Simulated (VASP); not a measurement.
# Cr (P6_3/mmc) in VASP: a series of runs

Cr is run at these levels: LDA; tasks: single point.

Program: VASP 6.6.1. These are calculated values, not measurements. Logs are shortened: lines on timing, memory, paths and dates and some standing lists are left out, and cuts for length are marked.

## Step 1: The cell of the first run

It takes space group P6_3/mmc (No. 194, hexagonal). Conventional cell: a = 2.714 Å, b = 2.714 Å, c = 4.410 Å, α = 90.00°, β = 90.00°, γ = 120.00°. Within 3.6 Å of Cr (site symmetry -6m2) lie 12 Cr at 2.71 Å.

This isn't the form of Cr at room conditions, which is bcc.

## Step 2: Single point, LDA

File INCAR:

```
PREC = Accurate
ENCUT = 520
EDIFF = 1E-6
ISMEAR = -1
SIGMA = 0.03
LREAL = False
LASPH = True
NELM = 80
ALGO = Normal
ISIF = 2
LWAVE = False
LCHARG = True
GGA = CA
LELF = True
LVHAR = True
NBANDS = 32
```

File KPOINTS:

```
regular mesh
0
Gamma
  10 10 10
```

File POSCAR:

```
Cr
1.0
    2.7140000000      0.0000000000      0.0000000000
    0.0000000000      4.7007858918      0.0000000000
    1.3570000000      2.3503929459      4.4100000000
Cr
4
Direct
    0.8750000000      0.2083333334      0.2500000000
    0.3750000000      0.7083333334      0.2500000000
    0.1250000000      0.7916666666      0.7500000000
    0.6250000000      0.2916666666      0.7500000000
```

Potentials or basis: VASP PAW LDA potentials, release 64 (Cr_pv).

Command:

```console
cat potpaw_LDA.64/Cr_pv/POTCAR > POTCAR
mpirun -np 1 vasp_std > vasp.out
```

OUTCAR:

```text
PREC = Accurate
   ENCUT = 520
   EDIFF = 1E-6
   ISMEAR = -1
   LREAL = False
   LASPH = True
   NELM = 80
   ISIF = 2
   GGA = CA

 ion  position               nearest neighbor table
   1  0.875  0.208  0.250-   3 2.71   4 2.71   3 2.71   4 2.71   4 2.71   3 2.71   2 2.71   2 2.71
                             2 2.71   2 2.71
   2  0.375  0.708  0.250-   4 2.71   3 2.71   3 2.71   4 2.71   3 2.71   4 2.71   1 2.71   1 2.71
                             1 2.71   1 2.71
   3  0.125  0.792  0.750-   2 2.71   1 2.71   1 2.71   1 2.71   2 2.71   2 2.71   4 2.71   4 2.71
                             4 2.71   4 2.71
   4  0.625  0.292  0.750-   1 2.71   2 2.71   2 2.71   2 2.71   1 2.71   1 2.71   3 2.71   3 2.71
                             3 2.71   3 2.71

  LATTYP: Found a body centered orthorhombic cell.
 ALAT       =     2.7140000000
 B/A-ratio  =     1.7320508076
 C/A-ratio  =     3.2498157701

  Lattice vectors:

 A1 = (   1.3570000000,   2.3503929459,  -4.4100000000)
 A2 = (  -1.3570000000,  -2.3503929459,  -4.4100000000)
 A3 = (  -1.3570000000,   2.3503929459,   4.4100000000)

Analysis of symmetry for initial positions (statically):
=====================================================================
 Subroutine PRICEL returns following result:

  LATTYP: Found a hexagonal cell.
 ALAT       =     2.7140000000
 C/A-ratio  =     1.6249078850

  Lattice vectors:

 A1 = (  -2.7140000000,   0.0000000000,   0.0000000000)
 A2 = (   1.3570000000,  -2.3503929459,   0.0000000000)
 A3 = (   0.0000000000,   0.0000000000,   4.4100000000)

   2 primitive cells build up your supercell.

 Routine SETGRP: Setting up the symmetry group for a
 body centered orthorhombic supercell.

 Subroutine GETGRP returns: Found  8 space group operations
 (whereof  4 operations were pure point group operations)
 out of a pool of  8 trial point group operations.

The static configuration has the point symmetry C_2h.
 The point group associated with its full space group is D_2h.

Analysis of symmetry for dynamics (positions and initial velocities):
=====================================================================
 Subroutine PRICEL returns following result:

  LATTYP: Found a hexagonal cell.
 ALAT       =     2.7140000000
 C/A-ratio  =     1.6249078850

  Lattice vectors:

 A1 = (  -2.7140000000,   0.0000000000,   0.0000000000)
 A2 = (   1.3570000000,  -2.3503929459,   0.0000000000)
 A3 = (   0.0000000000,   0.0000000000,   4.4100000000)

   2 primitive cells build up your supercell.

[... 100 lines left out ...]
   ISTART =      0    job   : 0-new  1-cont  2-samecut
   ICHARG =      2    charge: 1-file 2-atom 10-const
   ISPIN  =      1    spin polarized calculation?
   LNONCOLLINEAR =      F non collinear calculations
   LSORBIT =      F    spin-orbit coupling
   LASPH  =      T    aspherical Exc in radial PAW
   ENCUT  =  520.0 eV  38.22 Ry    6.18 a.u.   5.05  8.74  9.63*2*pi/ulx,y,z
   NELM   =     80;   NELMIN=  2; NELMDL= -5     # of ELM steps
   EDIFF  = 0.1E-05   stopping-criterion for ELM
   LREAL  =      F    real-space projection
   EDIFFG = 0.1E-04   stopping-criterion for IOM
   NSW    =      0    number of steps for IOM
   IBRION =     -1    ionic relax: 0-MD 1-quasi-New 2-CG
   NFREE  =      0    steps in history (QN), initial steepest desc. (CG)
   ISIF   =      2    stress and relaxation
   ISYM   =      2    0-nonsym 1-usesym 2-fastsym
   POTIM  = 0.5000    time-step for ionic-motion
   TEBEG  =    0.0;   TEEND  =   0.0 temperature during run
   PSTRESS=    0.0 pullay stress
   NELECT =      48.0000    total number of electrons
   NUPDOWN=      -1.0000    fix difference up-down
   EMIN   =  10.00;   EMAX   =-10.00  energy-range for DOS
   EFERMI =   0.00;   METHOD = LEGACY
   ISMEAR =    -1;   SIGMA  =   0.03  broadening in eV -4-tet -1-fermi 0-gaus
   EFERMI_NEDOS =   21; number of points for ismear=-14 and -15
   IALGO  =     38    algorithm
   IMIX   =      4    mixing-type and parameters
     AMIX     =   0.40;   BMIX     =  1.00
     AMIX_MAG =   1.60;   BMIX_MAG =  1.00
  volume/ion in A,a.u.               =      14.07        94.92
  Fermi-wavevector in a.u.,A,eV,Ry     =   1.552681  2.934142 32.801180  2.410819
  Thomas-Fermi vector in A             =   2.657021
   LORBIT       =      0    0 simple, 1 ext, 2 COOP (PROOUT), +10 PAW based schemes
   GGA     = CA    functional components
   LHFCALC =     F    Hartree Fock is set to
   AEXX    =    0.0000 exact exchange contribution
   IVDW    =     0    specifies the selected vdW correction
   LEPSILON=     F    determine dielectric tensor
   LRPA    =     F    only Hartree local field effects (RPA)
 non-spin polarized calculation
  energy-cutoff  :      520.00
  volume of cell :       56.26
 maximum number of plane-waves:      1538
   NGX = 11   NGY = 17   NGZ = 19

 number of electron      48.0000029 magnetization

 Free energy of the ion-electron system (eV)
  ---------------------------------------------------
  ext. energy  EPLUGINS =         0.00000000
  ---------------------------------------------------
  free energy    TOTEN  =       -38.90292537 eV

  energy without entropy =      -38.86901837  energy(sigma->0) =      -38.88597187

 E-fermi :   8.0311     XC(G=0): -12.8682

 val. band max:        8.0287027107   @ k =  -0.4000  -0.3000   0.1000
 cond. band min:       8.0331566439   @ k =   0.0000  -0.4000   0.2000
 fundamental gap:      0.0044539332
 Fermi energy:         8.0310508257

 k-point     1 :       0.0000    0.0000    0.0000
  band No.  band energies     occupation
      1     -34.6665      2.00000
      2     -34.6665      2.00000
      3     -34.6655      2.00000
      4     -34.3207      2.00000
      5     -34.3207      2.00000
      6     -34.2985      2.00000
[... 829 lines left out ...]
     31       9.8914      0.00000
     32      10.0057      0.00000

 [... further k-points ...]
[... 5 lines left out ...]
  --------------------------------------------------------------------------------------
  -------------------------------------------------------------------------------------
  Total      -14.7344995    -14.8196593    -11.6771478      0.0000000      0.0000000      0.0000000
  in kB     -419.5918712   -422.0169551   -332.5281796      0.0000000      0.0000000      0.0000000
  external PRESSURE =    -391.3790020 kB  Pullay stress =       0.0000000 kB

 VOLUME and BASIS-vectors are now :
 -----------------------------------------------------------------------------
  energy-cutoff  :      520.00
  volume of cell :       56.26
      direct lattice vectors                 reciprocal lattice vectors
     2.714000000  0.000000000  0.000000000     0.368459838  0.000000000 -0.113378685
     0.000000000  4.700785892  0.000000000     0.000000000  0.212730387 -0.113378685
     1.357000000  2.350392946  4.410000000     0.000000000  0.000000000  0.226757370

 POSITION                                       TOTAL-FORCE (eV/Angst)
 -----------------------------------------------------------------------------------
      2.71400      1.56693      1.10250         0.000000     -0.008956      0.000000
      1.35700      3.91732      1.10250        -0.000000     -0.008956     -0.000000
      1.35700      5.48425      3.30750        -0.000000      0.008956     -0.000000
      2.71400      3.13386      3.30750         0.000000      0.008956      0.000000
 -----------------------------------------------------------------------------------
    total drift:                                0.000000      0.000000      0.000000

  FREE ENERGIE OF THE ION-ELECTRON SYSTEM (eV)
  ---------------------------------------------------
  free  energy   TOTEN  =       -38.9029253744 eV

  energy  without entropy=      -38.8690183742  energy(sigma->0) =      -38.88597187
```

It took 6 min on 1 thread of Intel Xeon 8259CL, shared host; peak memory 0.32 GiB.

Results:

```
Free energy            : -38.9029 eV
Pressure               : -39.1 GPa
Largest force          : 0.009 eV/Å
Band gap on the k mesh : zero (bands 24 and 25 overlap by 0.99 eV)
```

Forces on the atoms (eV/Å):
```
Cr   0.000 -0.009  0.000
Cr   0.000 -0.009  0.000
Cr   0.000  0.009  0.000
Cr   0.000  0.009  0.000
```

Stress tensor (GPa, compression positive):
```
-41.96   0.00   0.00
  0.00 -42.20   0.00
  0.00   0.00 -33.25
```

Levels at points of the mesh, in eV from the Fermi level:
| k point | band 21 | band 22 | band 23 | band 24 | band 25 | band 26 | band 27 | band 28 |
| --- | --- | --- | --- | --- | --- | --- | --- | --- |
| (0.00, 0.00, 0.00) | -0.31 | 0.07 | 0.07 | 0.53 | 0.53 | 0.63 | 0.63 | 0.67 |
| (0.50, 0.00, 0.00) | -0.63 | -0.63 | -0.63 | -0.63 | 0.06 | 0.06 | 1.16 | 1.16 |
| (0.00, 0.50, 0.00) | -0.64 | -0.64 | -0.06 | -0.06 | 0.07 | 0.07 | 0.73 | 0.73 |
| (0.50, 0.50, 0.00) | -0.45 | -0.35 | 0.09 | 0.63 | 0.63 | 1.02 | 1.02 | 1.95 |
| (0.00, 0.00, 0.50) | -0.45 | -0.36 | -0.36 | -0.36 | -0.36 | -0.35 | 0.09 | 1.43 |

Caveat: the cell stands under tension; the run has no spin polarisation.

## Step 3: Single point, LDA, collinear spin, ferrimagnetic start

File INCAR:

```
ALGO     = Normal         # electronic algorithm
EDIFF    = 1E-6           # SCF threshold, eV
ENCUT    = 520            # plane-wave cutoff, eV
GGA      = CA             # functional
ISIF     = 2              # what is computed and relaxed
ISMEAR   = -1             # smearing method
ISPIN    = 2              # spin polarisation
LASPH    = T              # aspherical terms in the spheres
LCHARG   = F              # write CHGCAR
LMAXMIX  = 4              # l up to which the mixer works
LORBIT   = 11             # projections on sites
LREAL    = F              # projectors in reciprocal space
LWAVE    = F              # write WAVECAR
MAGMOM   = 3 3 3 -3       # initial moments
NBANDS   = 36             # bands
NELM     = 150            # most SCF steps
PREC     = Accurate       # precision mode
SIGMA    = 0.03           # smearing width, eV
```

File KPOINTS:

```
k-points
0
Gamma
  10 10 10
```

POSCAR is that of step 2.

Potentials or basis: VASP PAW LDA potentials, release 64 (Cr_pv).

Command:

```console
cat potpaw_LDA.64/Cr_pv/POTCAR > POTCAR
mpirun -np 1 vasp_std > vasp.out
```

It took 30 min on 1 thread of Oxide Virtual Turin-like, shared host; peak memory 0.47 GiB.

It converged, with:

```
Free energy                                           : -38.9046 eV
Pressure                                              : -38.5 GPa
Largest force                                         : 0.057 eV/Å
Net moment                                            : 1.00 μB per cell
Site moments                                          : Cr +0.24, +0.74, -0.30 (each value once) μB
Valence electrons inside the program's atomic spheres : Cr 10.73
```

Forces in eV/Å, atoms in the order of the input:
```
Cr   0.000 -0.010  0.011
Cr   0.000 -0.010 -0.011
Cr   0.000  0.057  0.000
Cr   0.000 -0.036  0.000
```

Stress tensor (GPa, compression positive):
```
-40.83   0.00   0.00
  0.00 -41.65   0.00
  0.00   0.00 -33.10
```

Levels at points of the mesh, in eV from the Fermi level:
Spin up:
| k point | band 22 | band 23 | band 24 | band 25 | band 26 | band 27 | band 28 | band 29 |
| --- | --- | --- | --- | --- | --- | --- | --- | --- |
| (0.00, 0.00, 0.00) | -0.02 | -0.01 | 0.33 | 0.43 | 0.53 | 0.63 | 0.63 | 0.95 |
| (0.50, 0.00, 0.00) | -0.74 | -0.67 | -0.64 | -0.03 | 0.00 | 1.05 | 1.10 | 1.33 |
| (0.00, 0.50, 0.00) | -0.64 | -0.20 | -0.12 | -0.07 | 0.05 | 0.54 | 0.70 | 0.84 |
| (0.50, 0.50, 0.00) | -0.44 | 0.00 | 0.53 | 0.56 | 0.95 | 0.96 | 1.82 | 1.95 |
| (0.00, 0.00, 0.50) | -0.50 | -0.45 | -0.44 | -0.43 | -0.39 | 0.03 | 1.32 | 1.32 |
Spin down:
```csv
k point,band 20,band 21,band 22,band 23,band 24,band 25,band 26,band 27,band 28,band 29
"(0.00, 0.00, 0.00)",-0.21,-0.20,0.16,0.18,0.51,0.64,0.71,0.74,0.84,1.09
"(0.50, 0.00, 0.00)",-1.43,-0.61,-0.58,-0.50,-0.46,0.15,0.18,1.25,1.29,1.53
"(0.00, 0.50, 0.00)",-0.93,-0.62,-0.46,-0.03,0.07,0.10,0.25,0.71,0.90,1.04
"(0.50, 0.50, 0.00)",-0.81,-0.34,-0.26,0.17,0.74,0.76,1.09,1.09,2.01,2.15
"(0.00, 0.00, 0.50)",-0.70,-0.38,-0.32,-0.28,-0.27,-0.23,-0.20,0.20,1.52,1.53
```

Caveat: the cell stands under tension.

## Step 4: Single point, LDA, collinear spin, ferromagnetic start

File INCAR:

```
SYSTEM = Cr
ALGO     = Normal         ! electronic algorithm
EDIFF    = 1E-6           ! SCF threshold, eV
ENCUT    = 520            ! plane-wave cutoff, eV
ISIF     = 2              ! what is computed and relaxed
ISMEAR   = -1             ! smearing method
ISPIN    = 2              ! spin polarisation
LASPH    = .True.         ! aspherical terms in the spheres
LCHARG   = .False.        ! write CHGCAR
LMAXMIX  = 4              ! l up to which the mixer works
LORBIT   = 11             ! projections on sites
LREAL    = .False.        ! projectors in reciprocal space
LWAVE    = .False.        ! write WAVECAR
MAGMOM   = 3 3 3 3        ! initial moments
NBANDS   = 36             ! bands
NELM     = 150            ! most SCF steps
PREC     = Accurate       ! precision mode
SIGMA    = 0.03           ! smearing width, eV
```

File KPOINTS:

```
k-points
0
Gamma
  10 10 10
  0 0 0
```

POSCAR is that of step 3.

Command:

```console
cat potpaw_LDA.64/Cr_pv/POTCAR > POTCAR
mpirun -np 1 vasp_std > vasp.out
```

Run time: 13 min. Hardware: 1 thread of Oxide Virtual Turin-like, shared host; peak memory 0.45 GiB.

The run converged. Its results:

```
Free energy                                           : -38.9052 eV
Pressure                                              : -38.6 GPa
Net moment                                            : 1.74 μB per cell
Site moments                                          : Cr +0.40 μB
Valence electrons inside the program's atomic spheres : Cr 10.73
```

Stress tensor (GPa, compression positive):
```
-41.07   0.00   0.00
  0.00 -41.09   0.00
  0.00   0.00 -33.76
```

Levels at points of the mesh, in eV from the Fermi level:
Spin up:
```tsv
k point	band 22	band 23	band 24	band 25	band 26	band 27	band 28	band 29
(0.00, 0.00, 0.00)	-0.09	-0.08	0.36	0.36	0.47	0.47	0.60	0.90
(0.50, 0.00, 0.00)	-0.77	-0.77	-0.77	-0.09	-0.09	1.00	1.00	1.31
(0.00, 0.50, 0.00)	-0.78	-0.20	-0.20	-0.09	-0.09	0.57	0.57	0.83
(0.50, 0.50, 0.00)	-0.49	-0.05	0.47	0.47	0.90	0.90	1.78	1.88
(0.00, 0.00, 0.50)	-0.52	-0.52	-0.52	-0.52	-0.49	-0.05	1.26	1.26
```
Spin down:
| k point | band 20 | band 21 | band 22 | band 23 | band 24 | band 25 | band 26 | band 27 |
| --- | --- | --- | --- | --- | --- | --- | --- | --- |
| (0.00, 0.00, 0.00) | -0.14 | -0.13 | 0.24 | 0.24 | 0.72 | 0.72 | 0.75 | 0.81 |
| (0.50, 0.00, 0.00) | -1.39 | -0.47 | -0.47 | -0.47 | -0.47 | 0.23 | 0.23 | 1.34 |
| (0.00, 0.50, 0.00) | -0.93 | -0.48 | -0.48 | 0.10 | 0.10 | 0.25 | 0.25 | 0.91 |
| (0.50, 0.50, 0.00) | -0.76 | -0.27 | -0.18 | 0.25 | 0.81 | 0.81 | 1.14 | 1.14 |
| (0.00, 0.00, 0.50) | -0.68 | -0.27 | -0.19 | -0.19 | -0.19 | -0.19 | -0.18 | 0.24 |

Caveat: the cell stands under tension.

## Step 5: The runs side by side

```csv
spin,gap on the mesh (eV),pressure (GPa),moment (μB),largest force (eV/Å)
off,none,-39.1,-,0.01
"collinear, ferrimagnetic start",none,-38.5,1.00,0.06
"collinear, ferromagnetic start",none,-38.6,1.74,-
```

Alike in all rows: task single point; level LDA; potentials or basis VASP PAW LDA potentials, release 64 (Cr_pv); cell as given; k mesh 10 × 10 × 10; cutoff (eV) 520; smearing fermi-dirac 0.03 eV.

Caveats: the cell stands under tension.

Total energies depend on the potentials used, so only differences within one code and one set of settings carry meaning.
